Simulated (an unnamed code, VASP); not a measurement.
# F in VASP and in the unnamed code

```xyz
4
Lattice="3.3474 -1.7756 -0.2582 3.3474 1.7756 -0.2582 -2.5614 0.0000 7.1292" Properties=species:S:1:pos:R:3 pbc="T T T"
F     0.3273    0.0000    0.6264
F     3.8062    0.0000    5.9865
F     1.8372    0.0000    3.9738
F     2.2963    0.0000    2.6391
```

Change from the starting cell: volume 20.600 Å^3 an atom, stretch along a over the lengths across it, relative to the relaxed cell 1.0835.

Alike in both runs: task single point; functional PBEsol; k mesh 4 × 4 × 2; occupations gaussian, width 0.05 eV; no spin polarisation.

|  | VASP | unnamed code |
| --- | --- | --- |
| version | VASP 6.6.1 | unnamed code |
| potentials or method | VASP PAW PBE potentials, release 64 (F_h) | scalar-relativistic, plane waves, PAW |
| plane-wave cutoff (eV) | 1350 | 520 |
| valence electrons in the cell | 28 | 28 |

VASP gave:

```
gap on the k mesh at the Fermi level (eV)                     : 3.03
least direct gap on the mesh (eV)                             : 3.11
pressure (GPa)                                                : -1.2
traceless stress, the component that is largest in VASP (GPa) : -1.09
rms of the force components (eV/Å)                            : 0.232
```

Q: What did the unnamed code give for the same quantities?

A: gap on the k mesh at the Fermi level (eV): 3.03; least direct gap on the mesh (eV): 3.11; pressure (GPa): -0.8; traceless stress, the component that is largest in VASP (GPa): -1.19; rms of the force components (eV/Å): 0.243.

VASP's potentials were made for PBE, not for PBEsol. Atom by atom the forces differ by 0.011 eV/Å (rms over components).

The k mesh is coarse, so the values compare programs but aren't converged.

Time and hardware:

|  | VASP | unnamed code |
| --- | --- | --- |
| wall time | not given | 1.1 s |
| run on | 1 core | 1 thread |
| processor | Intel Xeon 6975P-C (Granite Rapids) | Intel Xeon at 2.8 GHz (Skylake/Cascade Lake) |
| launch command | `mpirun -np 1 vasp_std > vasp.out` | `dft run input.yaml --threads 1 --pin off --max-ram 2048MiB --backend cpu --events-out ev --progress --plain --runs-dir out` |

Each run was timed once on a host shared with other jobs, which can slow it. A run may also have computed things that aren't shown. The unnamed code was a development build. These times show the scale of the cost.
